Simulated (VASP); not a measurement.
Sn2F, 3 atoms in the cell. Symmetry: P6/mmm, No. 191, hexagonal system. Conventional cell: a = 5.113 Å, b = 5.113 Å, c = 2.904 Å, α = 90.00°, β = 90.00°, γ = 120.00°. Sn (site symmetry -6m2) has 5 Sn at 2.90 to 2.95 Å and 6 F at 3.29 Å within 3.8 Å. F (site symmetry 6/mmm) has 2 F at 2.90 Å and 12 Sn at 3.29 Å within 3.8 Å. The cell was generated, and may not be a known phase.

- Program: VASP 6.6.1
- Task: relaxation of cell and atoms
- Functional: PBE
- Potentials or basis: VASP PAW PBE potentials, release 64 (Sn_d, F)
- Cutoff: 600 eV
- k mesh: 6 × 6 × 6
- Occupations: gaussian, width 0.1 eV
- Spin: no spin polarisation
- Dipole correction: no
- Further INCAR settings: ALGO = Normal; EDIFF = 1e-06; IBRION = 2; EDIFFG = -0.04; NSW = 90; ISIF = 3

Potentials or basis: VASP PAW PBE potentials, release 64 (Sn_d, F).

Launch:

```sh
$ cat potpaw_PBE.64/Sn_d/POTCAR potpaw_PBE.64/F/POTCAR > POTCAR
$ mpirun -np 1 vasp_std > vasp.out
```

Hardware: 1 thread of Intel(R) Xeon(R) Platinum 8559C (Emerald Rapids), with other jobs on the host.

**Question.** How long does it take, and how much memory?

**Answer.** Wall time 100 s on 1 thread of Intel(R) Xeon(R) Platinum 8559C (Emerald Rapids), on a shared host, peak memory 0.22 GiB. Counts: scf iterations 47, k points 28, ion steps 5.
